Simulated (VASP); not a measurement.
AlOs, 4 atoms in the cell. The structure is tetragonal, space group P4/mmm (No. 123). The conventional cell has a = 3.025 Å, b = 3.025 Å, c = 2.933 Å, α = 90.00°, β = 90.00°, γ = 90.00°. Within 3.4 Å of Os (site symmetry 4/mmm) lie 8 Al at 2.59 Å and 6 Os at 2.93 to 3.02 Å. Al (site symmetry 4/mmm) has 8 Os at 2.59 Å and 6 Al at 2.93 to 3.02 Å within 3.4 Å. 

| Quantity | Value |
| --- | --- |
| Program | VASP 6.6.1 |
| Task | relaxation of cell and atoms |
| Functional | PBEsol |
| Potentials or basis | VASP PAW PBE potentials, release 64 (Os, Al) |
| Cutoff | 600 eV |
| k mesh | 6 × 4 × 4 |
| Occupations | methfessel-paxton, width 0.1 eV |
| Spin | no spin polarisation |
| Dipole correction | no |
| Further INCAR settings | ALGO = Normal; EDIFF = 1e-07; IBRION = 2; EDIFFG = -0.02; NSW = 80; ISIF = 3 |

Potentials or basis: VASP PAW PBE potentials, release 64 (Os, Al).

Launch:

```sh
$ cat potpaw_PBE.64/Os/POTCAR potpaw_PBE.64/Al/POTCAR > POTCAR
$ mpirun -np 1 vasp_std > vasp.out
```

Hardware: 1 thread of Intel Xeon 8481C, on a shared host.

Estimate the wall time of this run.

Wall time 67 s on 1 thread of Intel Xeon 8481C, on a shared host, peak memory 0.2 GiB. Counts: scf iterations 47, k points 24, ion steps 5.
